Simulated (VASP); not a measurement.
Write the native input for VASP 6.6.1 that does the following.

| Item | Value |
| --- | --- |
| Task | single point |
| Functional | PBE |
| Potentials or basis | VASP PAW PBE potentials, release 64 (Pt) |
| Cutoff | 400 eV |
| k mesh | 1 × 1 × 8 |
| Occupations | methfessel-paxton, width 0.02 eV |
| Spin | no spin polarisation |
| Dipole correction | no |
| Further INCAR settings | ALGO = Normal; EDIFF = 1e-06; NBANDS = 17 |

The structure of Pt2 lies in POSCAR:

```
Pt
1.0
    8.0000000000      0.0000000000      0.0000000000
    0.0000000000      8.0000000000      0.0000000000
    0.0000000000      0.0000000000      4.8000000000
Pt
2
Direct
    0.5000000000      0.5000000000      0.0000000000
    0.5200000000      0.5000000000      0.5000000000
```

The input as run:

INCAR

```
SYSTEM = Pt
PREC     = Accurate       ! precision mode
ENCUT    = 400            ! plane-wave cutoff, eV
EDIFF    = 1E-6           ! SCF threshold, eV
ISMEAR   = 1              ! smearing method
SIGMA    = 0.02           ! smearing width, eV
LREAL    = .FALSE.        ! projectors in reciprocal space
LASPH    = .TRUE.         ! aspherical terms in the spheres
NELM     = 120            ! most SCF steps
ALGO     = Normal         ! electronic algorithm
ISIF     = 2              ! what is computed and relaxed
LWAVE    = .FALSE.        ! write WAVECAR
LCHARG   = .TRUE.         ! write CHGCAR
GGA      = PE             ! functional
LELF     = .TRUE.         ! ELF
LVHAR    = .TRUE.       
NBANDS   = 17             ! bands
GGA_COMPAT= .FALSE.
```

KPOINTS

```
Automatic mesh
0
G
  1 1 8
  0 0 0
```

Potentials or basis: VASP PAW PBE potentials, release 64 (Pt).

Launch:

```bash
$ cat potpaw_PBE.64/Pt/POTCAR > POTCAR
$ mpirun -np 1 vasp_std > vasp.out
```

Results of the run:

```
Largest force                   : 0.720 eV/Å
Gap between the frontier levels : zero (band 10 reaches -3.84 eV, above the bottom of band 11 at -4.99 eV)
```

Caveat: spin-orbit coupling is left out, which moves the levels of the heavy elements.

Wall time 52 s on 1 thread of AMD EPYC 7R43 64-Core Processor (Zen 3), on a shared host, peak memory 0.23 GiB.
